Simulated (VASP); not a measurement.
# MgO (I4/mmm) in VASP: single point with PBE

Aim: the single point of MgO with PBE.

All numbers are computed with VASP 6.6.1; they aren't measurements. Logs are shortened: lines on timing, memory, paths and dates and some standing lists are left out, and cuts for length are marked.

## 1. The cell of the first run

The structure is tetragonal, space group I4/mmm (No. 139). Conventional cell: a = 2.942 Å, b = 2.942 Å, c = 4.321 Å, α = 90.00°, β = 90.00°, γ = 90.00°. Mg (site symmetry 4/mmm) has 6 O at 2.08 to 2.16 Å within 2.8 Å. O (site symmetry 4/mmm) has 6 Mg at 2.08 to 2.16 Å within 2.8 Å.

## 2. Single point, PBE

File INCAR:

```
PREC = Accurate
ENCUT = 840
EDIFF = 1E-6
ISMEAR = 0
SIGMA = 0.02
LREAL = False
LASPH = True
NELM = 120
ALGO = Normal
ISIF = 2
LWAVE = False
LCHARG = False
GGA = PE
NBANDS = 24
GGA_COMPAT = False
```

File KPOINTS:

```
regular mesh
0
Gamma
  8 8 6
```

File POSCAR:

```
MgO
1.0
    2.9422714537      0.0000000000      0.0000000000
    0.0000000000      2.9422714537      0.0000000000
    0.0000000000      0.0000000000      4.3207801591
Mg O
2 2
Direct
    0.0000000000      0.0000000000      0.0000000000
    0.5000000000      0.5000000000      0.5000000000
    0.5000000000      0.5000000000      0.0000000000
    0.0000000000      0.0000000000      0.5000000000
```

Potentials or basis: VASP PAW PBE potentials, release 64 (Mg_sv, O).

The run is started by

```console
$ cat potpaw_PBE.64/Mg_sv/POTCAR potpaw_PBE.64/O/POTCAR > POTCAR
$ mpirun -np 1 vasp_std > vasp.out
```

OUTCAR:

```text
PREC = Accurate
   ENCUT = 840
   EDIFF = 1E-6
   ISMEAR = 0
   LREAL = False
   LASPH = True
   NELM = 120
   ISIF = 2
   GGA = PE

 ion  position               nearest neighbor table
   1  0.000  0.000  0.000-   3 2.08   3 2.08   3 2.08   3 2.08
   2  0.500  0.500  0.500-   4 2.08   4 2.08   4 2.08   4 2.08
   3  0.500  0.500  0.000-   1 2.08   1 2.08   1 2.08   1 2.08
   4  0.000  0.000  0.500-   2 2.08   2 2.08   2 2.08   2 2.08

  LATTYP: Found a simple tetragonal cell.
 ALAT       =     2.9422714537
 C/A-ratio  =     1.4685185331

  Lattice vectors:

 A1 = (   2.9422714537,   0.0000000000,   0.0000000000)
 A2 = (   0.0000000000,   2.9422714537,   0.0000000000)
 A3 = (   0.0000000000,   0.0000000000,   4.3207801591)

Analysis of symmetry for initial positions (statically):
=====================================================================
 Subroutine PRICEL returns following result:

  LATTYP: Found a body centered tetragonal cell.
 ALAT       =     2.9422714537
 C/A-ratio  =     1.4685185331

  Lattice vectors:

 A1 = (   1.4711357269,  -1.4711357269,  -2.1603900795)
 A2 = (  -1.4711357269,   1.4711357269,  -2.1603900795)
 A3 = (   1.4711357269,   1.4711357269,   2.1603900795)

   2 primitive cells build up your supercell.

 Routine SETGRP: Setting up the symmetry group for a
 simple tetragonal supercell.

 Subroutine GETGRP returns: Found 16 space group operations
 (whereof 16 operations were pure point group operations)
 out of a pool of 16 trial point group operations.

The static configuration has the point symmetry D_4h.

Analysis of symmetry for dynamics (positions and initial velocities):
=====================================================================
 Subroutine PRICEL returns following result:

  LATTYP: Found a body centered tetragonal cell.
 ALAT       =     2.9422714537
 C/A-ratio  =     1.4685185331

  Lattice vectors:

 A1 = (   1.4711357269,  -1.4711357269,  -2.1603900795)
 A2 = (  -1.4711357269,   1.4711357269,  -2.1603900795)
 A3 = (   1.4711357269,   1.4711357269,   2.1603900795)

   2 primitive cells build up your supercell.

 Routine SETGRP: Setting up the symmetry group for a
 simple tetragonal supercell.

 Subroutine GETGRP returns: Found 16 space group operations
 (whereof 16 operations were pure point group operations)
 out of a pool of 16 trial point group operations.

The dynamic configuration has the point symmetry D_4h.

 Subroutine INISYM returns: Found 16 space group operations
 (whereof 16 operations are pure point group operations),
 and found     2 'primitive' translations

----------------------------------------------------------------------------------------

                                     Primitive cell

  volume of cell :      18.7024

  direct lattice vectors                    reciprocal lattice vectors
     1.471135727 -1.471135727 -2.160390080     0.339873467  0.000000000 -0.231439685
    -1.471135727  1.471135727 -2.160390080     0.000000000  0.339873467 -0.231439685
     1.471135727  1.471135727  2.160390080     0.339873467  0.339873467  0.000000000

  length of vectors
     2.999294242  2.999294242  2.999294242     0.411191320  0.411191320  0.480653667

  position of ions in fractional coordinates (direct lattice)
     0.000000000  0.000000000  0.000000000
     0.500000000  0.500000000  0.000000000

  ion indices of the primitive-cell ions
   primitive index   ion index
                 1           1
                 2           4

----------------------------------------------------------------------------------------

 KPOINTS: regular mesh

Automatic generation of k-mesh.
 Grid dimensions read from file:
 generate k-points for:    8    8    6

 Generating k-lattice:

  Cartesian coordinates                     Fractional coordinates (reciprocal lattice)
     0.042484183  0.000000000  0.000000000     0.125000000  0.000000000  0.000000000
     0.000000000  0.042484183  0.000000000     0.000000000  0.125000000  0.000000000
     0.000000000  0.000000000  0.038573281     0.000000000  0.000000000  0.166666667

  Length of vectors
     0.042484183  0.042484183  0.038573281

  Shift w.r.t. Gamma in fractional coordinates (k-lattice)
     0.000000000  0.000000000  0.000000000

 Subroutine IBZKPT returns following result:
 ===========================================

 Found     60 irreducible k-points:

 Following reciprocal coordinates:
            Coordinates               Weight
  0.000000  0.000000  0.000000      1.000000
  0.125000  0.000000  0.000000      4.000000
  0.250000  0.000000  0.000000      4.000000
  0.375000  0.000000  0.000000      4.000000
  0.500000  0.000000  0.000000      2.000000
  0.125000  0.125000  0.000000      4.000000
[... 16 lines left out ...]
  0.375000  0.125000  0.166667     16.000000
  0.500000  0.125000  0.166667      8.000000
 [... further k-points ...]
   k-points           NKPTS =     60   k-points in BZ     NKDIM =     60   number of bands    NBANDS=     24
   number of dos      NEDOS =    301   number of ions     NIONS =      4
   total plane-waves  NPLWV =  32928
   dimension x,y,z NGX =    28 NGY =   28 NGZ =   42
   dimension x,y,z NGXF=    56 NGYF=   56 NGZF=   84
   ions per type =               2   2
   NGX,Y,Z   is equivalent  to a cutoff of  15.82, 15.82, 16.16 a.u.
   NGXF,Y,Z  is equivalent  to a cutoff of  31.64, 31.64, 32.32 a.u.
 SYSTEM =  unknown system
   PREC   = accura    normal or accurate (medium, high low for compatibility)
   ISTART =      0    job   : 0-new  1-cont  2-samecut
   ICHARG =      2    charge: 1-file 2-atom 10-const
   ISPIN  =      1    spin polarized calculation?
   LNONCOLLINEAR =      F non collinear calculations
   LSORBIT =      F    spin-orbit coupling
   LASPH  =      T    aspherical Exc in radial PAW
   ENCUT  =  840.0 eV  61.74 Ry    7.86 a.u.   6.95  6.95 10.21*2*pi/ulx,y,z
   NELM   =    120;   NELMIN=  2; NELMDL= -5     # of ELM steps
   EDIFF  = 0.1E-05   stopping-criterion for ELM
   LREAL  =      F    real-space projection
   EDIFFG = 0.1E-04   stopping-criterion for IOM
   NSW    =      0    number of steps for IOM
   IBRION =     -1    ionic relax: 0-MD 1-quasi-New 2-CG
   NFREE  =      0    steps in history (QN), initial steepest desc. (CG)
   ISIF   =      2    stress and relaxation
   ISYM   =      2    0-nonsym 1-usesym 2-fastsym
   POTIM  = 0.5000    time-step for ionic-motion
   TEBEG  =    0.0;   TEEND  =   0.0 temperature during run
   PSTRESS=    0.0 pullay stress
   NELECT =      32.0000    total number of electrons
   NUPDOWN=      -1.0000    fix difference up-down
   EMIN   =  10.00;   EMAX   =-10.00  energy-range for DOS
   EFERMI =   0.00;   METHOD = LEGACY
   ISMEAR =     0;   SIGMA  =   0.02  broadening in eV -4-tet -1-fermi 0-gaus
   EFERMI_NEDOS =   21; number of points for ismear=-14 and -15
   IALGO  =     38    algorithm
   IMIX   =      4    mixing-type and parameters
     AMIX     =   0.40;   BMIX     =  1.00
     AMIX_MAG =   1.60;   BMIX_MAG =  1.00
  volume/ion in A,a.u.               =       9.35        63.11
  Fermi-wavevector in a.u.,A,eV,Ry     =   1.554112  2.936846 32.861657  2.415264
  Thomas-Fermi vector in A             =   2.658245
   LORBIT       =      0    0 simple, 1 ext, 2 COOP (PROOUT), +10 PAW based schemes
   GGA     = PE    functional components
   LHFCALC =     F    Hartree Fock is set to
   AEXX    =    0.0000 exact exchange contribution
   IVDW    =     0    specifies the selected vdW correction
   LEPSILON=     F    determine dielectric tensor
   LRPA    =     F    only Hartree local field effects (RPA)
 non-spin polarized calculation
 Gauss-broadening in eV      SIGMA  =   0.02
  energy-cutoff  :      840.00
  volume of cell :       37.40
 maximum number of plane-waves:      2090
 NGX is ok and might be reduce to    28

 number of electron      31.9999985 magnetization

 Free energy of the ion-electron system (eV)
  ---------------------------------------------------
  ext. energy  EPLUGINS =         0.00000000
  ---------------------------------------------------
  free energy    TOTEN  =       -23.72817582 eV

  energy without entropy =      -23.72817582  energy(sigma->0) =      -23.72817582

 E-fermi :   3.3111     XC(G=0): -11.3832

 val. band max:        2.9522802675   @ k =   0.0000   0.0000   0.0000
 cond. band min:       7.6249609789   @ k =   0.0000   0.0000   0.0000
 fundamental gap:      4.6726807114
 Fermi energy:         3.3110676968

 k-point     1 :       0.0000    0.0000    0.0000
  band No.  band energies     occupation
      1     -69.3575      2.00000
      2     -69.3474      2.00000
      3     -36.1680      2.00000
      4     -36.1010      2.00000
      5     -36.1010      2.00000
      6     -36.0968      2.00000
[... 16 lines left out ...]
     23      18.8559      0.00000
     24      22.1887      0.00000

 k-point     2 :       0.1250    0.0000    0.0000
  band No.  band energies     occupation
      1     -69.3566      2.00000
      2     -69.3474      2.00000
      3     -36.1646      2.00000
      4     -36.1078      2.00000
      5     -36.0991      2.00000
      6     -36.0988      2.00000
[... 16 lines left out ...]
     23      19.1244      0.00000
     24      21.7211      0.00000

 k-point     3 :       0.2500    0.0000    0.0000
  band No.  band energies     occupation
      1     -69.3544      2.00000
      2     -69.3473      2.00000
      3     -36.1552      2.00000
      4     -36.1239      2.00000
      5     -36.1062      2.00000
      6     -36.1049      2.00000
[... 16 lines left out ...]
     23      19.9294      0.00000
     24      21.3341      0.00000
[... 514 lines left out ...]
 k-point    23 :       0.3750    0.1250    0.1667
  band No.  band energies     occupation
      1     -69.3508      2.00000
      2     -69.3476      2.00000
      3     -36.1521      2.00000
      4     -36.1394      2.00000
      5     -36.1241      2.00000
      6     -36.1075      2.00000
[... 16 lines left out ...]
     23      19.9452      0.00000
     24      20.0259      0.00000

 k-point    24 :       0.5000    0.1250    0.1667
  band No.  band energies     occupation
      1     -69.3487      2.00000
      2     -69.3487      2.00000
      3     -36.1511      2.00000
      4     -36.1511      2.00000
      5     -36.1173      2.00000
      6     -36.1173      2.00000
[... 16 lines left out ...]
     23      20.1964      0.00000
     24      20.1964      0.00000

 [... further k-points ...]

------------------------ aborting loop because EDIFF is reached ----------------------------------------

  FORCE on cell =-STRESS in cart. coord.  units (eV):
  Direction    XX          YY          ZZ          XY          YZ          ZX
  --------------------------------------------------------------------------------------
  -------------------------------------------------------------------------------------
  Total        1.7712446      1.7712446     -0.0095772      0.0000000      0.0000000      0.0000000
  in kB       75.8684971     75.8684971     -0.4102228      0.0000000      0.0000000      0.0000000
  external PRESSURE =      50.4422572 kB  Pullay stress =       0.0000000 kB

 VOLUME and BASIS-vectors are now :
 -----------------------------------------------------------------------------
  energy-cutoff  :      840.00
  volume of cell :       37.40
      direct lattice vectors                 reciprocal lattice vectors
     2.942271454  0.000000000  0.000000000     0.339873467  0.000000000  0.000000000
     0.000000000  2.942271454  0.000000000     0.000000000  0.339873467  0.000000000
     0.000000000  0.000000000  4.320780159     0.000000000  0.000000000  0.231439685

 POSITION                                       TOTAL-FORCE (eV/Angst)
 -----------------------------------------------------------------------------------
      0.00000      0.00000      0.00000         0.000000      0.000000     -0.000000
      1.47114      1.47114      2.16039        -0.000000     -0.000000      0.000000
      1.47114      1.47114      0.00000         0.000000      0.000000     -0.000000
      0.00000      0.00000      2.16039         0.000000      0.000000     -0.000000
 -----------------------------------------------------------------------------------
    total drift:                                0.000000      0.000000      0.000000

  FREE ENERGIE OF THE ION-ELECTRON SYSTEM (eV)
  ---------------------------------------------------
  free  energy   TOTEN  =       -23.7281758243 eV

  energy  without entropy=      -23.7281758243  energy(sigma->0) =      -23.72817582
```

Run time: 56 s. Hardware: 1 thread of AMD EPYC 7R13 (Zen 3), shared host; peak memory 0.19 GiB.

Results:

| Property | Result |
| --- | --- |
| Free energy | -23.7282 eV |
| Pressure | 5.0 GPa |
| Band gap on the k mesh | 4.67 eV |

Caveat: the stress differs along the axes, from -0 to 8 GPa.
